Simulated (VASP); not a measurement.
# TaTlS2 (P1) in VASP: single point with r2SCAN

Aim: the single point of TaTlS2 with r2SCAN.

Program: VASP 6.6.1. These are calculated values, not measurements. Logs are shortened: lines on timing, memory, paths and dates and some standing lists are left out, and cuts for length are marked.

## (1) The cell of the first run

The typed cell holds 8 atoms: a = 6.156 Å, b = 6.273 Å, c = 6.270 Å, α = 103.93°, β = 119.40°, γ = 60.55°.

## (2) Single point, r2SCAN

The input, POSCAR:

```
TaTlS2
1.0
    0.0024502400     -0.0023700500      6.1559667800
    3.8651961100     -3.8622063200      3.0810083300
    3.8628874300      3.8623478900     -3.0779334000
Tl Ta S
2 2 4
Direct
    0.2559200000      0.9962720000      0.0069630000
    0.7491340000      0.0006860000      0.9936180000
    0.7572990000      0.4959160000      0.5014310000
    0.2532660000      0.5001530000      0.4979400000
    0.6618080000      0.4998020000      0.8251840000
    0.1541140000      0.1812960000      0.5023210000
    0.3431270000      0.4978240000      0.1819930000
    0.8582760000      0.8079900000      0.5080320000
```

The input, INCAR.step1:

```
SYSTEM = TaTlS2
PREC = Accurate
ENCUT = 520
ISMEAR = -1
SIGMA = 0.1
LREAL = .False.
LASPH = .True.
NELM = 100
NBANDS = 46
GGA = PE
ALGO = Normal
EDIFF = 1E-4
LWAVE = .True.
LCHARG = .False.
```

The input, INCAR.step2:

```
SYSTEM = TaTlS2
PREC = Accurate
ENCUT = 520
EDIFF = 1E-7
ISMEAR = -1
SIGMA = 0.1
LREAL = .False.
LASPH = .True.
NELM = 100
ALGO = Normal
ISIF = 2
LWAVE = .False.
LCHARG = .True.
METAGGA = R2SCAN
LMIXTAU = .True.
LELF = .True.
LVHAR = .True.
NBANDS = 46
ISTART = 1
```

The input, KPOINTS:

```
Automatic mesh
0
Gamma
  4 4 4
  0 0.5 0.5
```

Potentials or basis: VASP PAW PBE potentials, release 64 (Tl_d, Ta_pv, S).

On the command line:

```console
> cat potpaw_PBE.64/Tl_d/POTCAR potpaw_PBE.64/Ta_pv/POTCAR potpaw_PBE.64/S/POTCAR > POTCAR
> cp INCAR.step1 INCAR
> mpirun -np 1 vasp_std > vasp.out
> cp INCAR.step2 INCAR
> mpirun -np 1 vasp_std > vasp.out
```

OUTCAR:

```text
SYSTEM = TaTlS2
   PREC = Accurate
   ENCUT = 520
   EDIFF = 1E-7
   ISMEAR = -1
   LREAL = .False.
   LASPH = .True.
   NELM = 100
   ISIF = 2
   METAGGA = R2SCAN
   ISTART = 1

 ion  position               nearest neighbor table
   1  0.256  0.996  0.007-   2 3.07   2 3.09   5 3.27   7 3.27   8 3.27   7 3.29   6 3.29   6 3.30
                             5 3.31   8 3.33   3 3.84   4 3.84
   2  0.749  0.001  0.994-   1 3.07   1 3.09   5 3.25   8 3.26   6 3.27   5 3.28   7 3.29   6 3.30
                             7 3.31   8 3.36   4 3.84   3 3.85
   3  0.757  0.496  0.501-   6 2.26   8 2.31   7 2.34   5 2.37   4 3.08   4 3.08   1 3.84   2 3.85

   4  0.253  0.500  0.498-   8 2.26   7 2.30   5 2.34   6 2.37   3 3.08   3 3.08   2 3.84   1 3.84

   5  0.662  0.500  0.825-   4 2.34   3 2.37   2 3.25   1 3.27   2 3.28   1 3.31
   6  0.154  0.181  0.502-   3 2.26   4 2.37   2 3.27   1 3.29   1 3.30   2 3.30
   7  0.343  0.498  0.182-   4 2.30   3 2.34   1 3.27   1 3.29   2 3.29   2 3.31
   8  0.858  0.808  0.508-   4 2.26   3 2.31   2 3.26   1 3.27   1 3.33   2 3.36

  LATTYP: Found a triclinic cell.
 ALAT       =     6.2669379410
 B/A-ratio  =     1.7432423032
 C/A-ratio  =     1.0004937529
 COS(alpha) =     0.0001216650
 COS(beta)  =     0.2412038147
 COS(gamma) =     0.8710772254

  Lattice vectors:

 A1 = (  -3.8627458700,   3.8598362700,   3.0749584500)
 A2 = (  -7.7279419800,   7.7220425900,  -0.0060498800)
 A3 = (  -3.8628874300,  -3.8623478900,   3.0779334000)

Analysis of symmetry for initial positions (statically):
=====================================================================
 Subroutine PRICEL returns:
 Original cell was already a primitive cell.

 Routine SETGRP: Setting up the symmetry group for a
 triclinic supercell.

 Subroutine GETGRP returns: Found  1 space group operations
 (whereof  1 operations were pure point group operations)
 out of a pool of  2 trial point group operations.

The static configuration has the point symmetry C_1 .

Analysis of symmetry for dynamics (positions and initial velocities):
=====================================================================
 Subroutine PRICEL returns:
 Original cell was already a primitive cell.

 Routine SETGRP: Setting up the symmetry group for a
 triclinic supercell.

 Subroutine GETGRP returns: Found  1 space group operations
 (whereof  1 operations were pure point group operations)
 out of a pool of  2 trial point group operations.

[... 117 lines left out ...]
   NFREE  =      0    steps in history (QN), initial steepest desc. (CG)
   ISIF   =      2    stress and relaxation
   ISYM   =      2    0-nonsym 1-usesym 2-fastsym
   POTIM  = 0.5000    time-step for ionic-motion
   TEBEG  =    0.0;   TEEND  =   0.0 temperature during run
   PSTRESS=    0.0 pullay stress
   NELECT =      72.0000    total number of electrons
   NUPDOWN=      -1.0000    fix difference up-down
   EMIN   =  10.00;   EMAX   =-10.00  energy-range for DOS
   EFERMI =   0.00;   METHOD = LEGACY
   ISMEAR =    -1;   SIGMA  =   0.10  broadening in eV -4-tet -1-fermi 0-gaus
   EFERMI_NEDOS =   21; number of points for ismear=-14 and -15
   IALGO  =     38    algorithm
   IMIX   =      4    mixing-type and parameters
     AMIX     =   0.40;   BMIX     =  1.00
     AMIX_MAG =   1.60;   BMIX_MAG =  1.00
  volume/ion in A,a.u.               =      22.96       154.95
  Fermi-wavevector in a.u.,A,eV,Ry     =   1.198100  2.264080 19.530387  1.435443
  Thomas-Fermi vector in A             =   2.333997
   LORBIT       =      0    0 simple, 1 ext, 2 COOP (PROOUT), +10 PAW based schemes
   METAGGA = R2SCAN    functional components
   LHFCALC =     F    Hartree Fock is set to
   AEXX    =    0.0000 exact exchange contribution
   IVDW    =     0    specifies the selected vdW correction
   LEPSILON=     F    determine dielectric tensor
   LRPA    =     F    only Hartree local field effects (RPA)
 non-spin polarized calculation
  energy-cutoff  :      520.00
  volume of cell :      183.69
 maximum number of plane-waves:      4971
 NGX is ok and might be reduce to    48
   NGX = 23   NGY = 23   NGZ = 23

 number of electron      71.9999999 magnetization

 Free energy of the ion-electron system (eV)
  ---------------------------------------------------
  ext. energy  EPLUGINS =         0.00000000
  ---------------------------------------------------
  free energy    TOTEN  =      -240.41683349 eV

  energy without entropy =     -240.24212118  energy(sigma->0) =     -240.32947734

 E-fermi :   5.7429     XC(G=0): -10.6191

 val. band max:        5.7011679370   @ k =   0.0000   0.3750   0.3750
 cond. band min:       5.7477868375   @ k =   0.0000   0.3750   0.1250
 fundamental gap:      0.0466189005
 Fermi energy:         5.7428992495

 k-point     1 :      -0.0000    0.1250    0.1250
  band No.  band energies     occupation
      1     -30.7745      2.00000
      2     -30.5373      2.00000
      3     -30.5149      2.00000
      4     -30.4582      2.00000
      5     -30.4419      2.00000
      6     -30.2524      2.00000
[... 1165 lines left out ...]
     45       9.3733      0.00000
     46       9.4569      0.00000

 [... further k-points ...]

------------------------ aborting loop because EDIFF is reached ----------------------------------------

  FORCE on cell =-STRESS in cart. coord.  units (eV):
  Direction    XX          YY          ZZ          XY          YZ          ZX
  --------------------------------------------------------------------------------------
  -------------------------------------------------------------------------------------
  Total        7.0508830      6.8240823      8.7271350     -1.4980320      1.4263192     -1.8911800
  in kB       61.5001241     59.5218937     76.1209455    -13.0663282     12.4408258    -16.4954944
  external PRESSURE =      65.7143211 kB  Pullay stress =       0.0000000 kB

 VOLUME and BASIS-vectors are now :
 -----------------------------------------------------------------------------
  energy-cutoff  :      520.00
  volume of cell :      183.69
      direct lattice vectors                 reciprocal lattice vectors
     0.002450240 -0.002370050  6.155966780    -0.000067028  0.129559643  0.162493929
     3.865196110 -3.862206320  3.081008330     0.129400600 -0.129499452 -0.000101362
     3.862887430  3.862347890 -3.077933400     0.129395816  0.129494668 -0.000001648

 POSITION                                       TOTAL-FORCE (eV/Angst)
 -----------------------------------------------------------------------------------
      3.87831     -3.82152      4.62353         0.045620      0.033320      0.070466
      3.84272      3.83327      1.55547         0.001133      0.006070     -0.066290
      3.85564      0.01958      4.64646         0.651489     -0.224394     -1.028536
      3.85730     -0.00908      1.56745        -0.471033      1.228645      0.152240
      5.12105      1.25524      3.07410         0.206512      0.221032      0.188468
      2.64153      1.23957     -0.03882        -0.988888      0.907421      0.884062
      2.62805     -1.22059      3.08592        -0.734043     -0.759918      0.325342
      5.08761     -1.16046      6.20925         1.289211     -1.412176     -0.525752
 -----------------------------------------------------------------------------------
    total drift:                                0.000047     -0.000028     -0.000070

  FREE ENERGIE OF THE ION-ELECTRON SYSTEM (eV)
  ---------------------------------------------------
  free  energy   TOTEN  =      -240.4168334885 eV

  energy  without entropy=     -240.2421211827  energy(sigma->0) =     -240.32947734
```

OSZICAR.step1:

```text
N       E                     dE             d eps       ncg     rms          rms(c)
DAV:   1     0.527659952161E+03    0.52766E+03   -0.36890E+04  2944   0.146E+03
DAV:   2    -0.189634694575E+02   -0.54662E+03   -0.53163E+03  3380   0.357E+02
DAV:   3    -0.504035816665E+02   -0.31440E+02   -0.30856E+02  3450   0.755E+01
DAV:   4    -0.511570865507E+02   -0.75350E+00   -0.74798E+00  3600   0.116E+01
DAV:   5    -0.511713938613E+02   -0.14307E-01   -0.14295E-01  3538   0.160E+00    0.282E+01
DAV:   6    -0.485344337874E+02    0.26370E+01   -0.75022E+00  3352   0.105E+01    0.149E+01
DAV:   7    -0.483095144746E+02    0.22492E+00   -0.16723E+00  3542   0.471E+00    0.545E+00
DAV:   8    -0.483016828116E+02    0.78317E-02   -0.53455E-01  3484   0.266E+00    0.253E+00
DAV:   9    -0.482929361527E+02    0.87467E-02   -0.33185E-02  3514   0.823E-01    0.705E-01
DAV:  10    -0.482920211549E+02    0.91500E-03   -0.83393E-03  3402   0.349E-01    0.417E-01
DAV:  11    -0.482921676906E+02   -0.14654E-03   -0.10509E-03  3608   0.155E-01    0.889E-02
DAV:  12    -0.482921945957E+02   -0.26905E-04   -0.14759E-04  2256   0.777E-02
   1 F= -.48292195E+02 E0= -.48194568E+02  d E =-.195253E+00
```

Wall time 12 min (1 thread of Intel Xeon Platinum 8488C (Sapphire Rapids), shared host); peak memory 0.49 GiB.

Results:

```yaml
Free_energy: -240.4168 eV
Pressure: 6.6 GPa
Largest_force: 1.983 eV/Å
Band_gap_on_the_k_mesh: zero (bands 36 and 37 overlap by 0.21 eV)
```

Forces on the atoms (eV/Å):
```
Tl   0.046  0.033  0.070
Tl   0.001  0.006 -0.066
Ta   0.651 -0.224 -1.029
Ta  -0.471  1.229  0.152
S    0.207  0.221  0.188
S   -0.989  0.907  0.884
S   -0.734 -0.760  0.325
S    1.289 -1.412 -0.526
```

Levels at points of the mesh, in eV from the Fermi level:
```tsv
k point	band 32	band 33	band 34	band 35	band 36	band 37	band 38	band 39	band 40	band 41
(0.00, 0.12, 0.12)	-4.05	-3.95	-3.90	-0.28	0.01	0.30	0.91	0.99	1.44	1.55
```

Caveat: the cell stands under pressure; the PAW data sets were made with another functional, which shifts forces and pressure a little; spin-orbit coupling is left out, which moves the levels of the heavy elements.
